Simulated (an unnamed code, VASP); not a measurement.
## Two plane-wave programs on BaTe

```
Ba Te
1.0
     0.00000    3.41000    3.41000
     3.41000    0.00000    3.41000
     3.41000    3.41000    0.00000
Ba Te
1 1
Cartesian
  0.0000 0.0000 0.0000
  3.4100 3.4100 3.4100
```

Alike in both runs: task single point; functional HSE06; k mesh 4 × 4 × 4; occupations fermi-dirac, width 0.05 eV; no spin polarisation.

```csv
,VASP,unnamed code
version,VASP 6.6.1,unnamed code
potentials or method,"VASP PAW PBE potentials, release 64 (Ba_sv, Te)",unnamed-code PAW
plane-wave cutoff (eV),520,420
valence electrons in the cell,16,26
```

|  | VASP | unnamed code | unnamed code less VASP |
| --- | --- | --- | --- |
| gap on the k mesh at the Fermi level (eV) | 2.03 | 2.10 | +0.069 |
| least direct gap on the mesh (eV) | 2.46 | 2.50 | +0.037 |
| pressure (GPa) | 4.0 | 3.7 | -0.32 |

VASP's potentials hold 16 valence electrons a cell and the unnamed code's 26, so a difference there can come from the potentials and not from the codes.

Spin-orbit coupling is off throughout.

Run times:

- unnamed code: 28 s of wall time on 1 NVIDIA H100 GPU, with 2 threads of an AMD EPYC 7R13 (Zen 3).

Each run was timed once on a host shared with other jobs, which can slow it. A time includes anything else that the run computed. The unnamed code was a development build. These times show the scale of the cost.
